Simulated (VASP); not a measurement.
Crystal: CaF2.

```xyz
3
Lattice="3.7496 0.0000 0.0000 0.0000 3.7496 0.0000 0.0000 0.0000 3.0229" Properties=species:S:1:pos:R:3 pbc="T T T"
Ca    0.0000    0.0000    1.5114
F     1.8748    0.0000    0.0000
F     0.0000    1.8748    0.0000
```

Base run:

| Quantity | Value |
| --- | --- |
| Program | VASP 6.6.1 |
| Functional | PBEsol |
| Potentials or basis | VASP PAW PBE potentials, release 64 (Ca_sv, F) |
| Cutoff | 600 eV |
| k mesh | 8 × 8 × 8 |
| Occupations | fermi-dirac, width 0.02 eV |
| Spin | no spin polarisation |

Its results: band gap on the k mesh 5.03 eV (least direct gap 5.63 eV); pressure -3.7 GPa.

Q: The run is repeated on the same cell with these changes: functional from PBEsol to r2SCAN; cutoff from 600 eV to 660 eV; occupations from fermi-dirac, width 0.02 eV to gaussian, width 0.01 eV. What comes out?

A: Band gap on the k mesh 5.81 eV (least direct gap 6.40 eV); pressure -3.1 GPa.

Caveats: the cell stands under tension; the PAW data sets were made with another functional, which shifts forces and pressure a little.

A k mesh can miss the band edges.

Wall-clock times with 3 atoms in the input: PBEsol single point, 77 s; r2SCAN single point, 4.4 min. They ran on one MPI rank of Intel Xeon 8259CL. Launch command: `mpirun -np 1 vasp_std > vasp.out`. Each time covers all that its run computed. The hosts were shared with other jobs, which can slow a run.
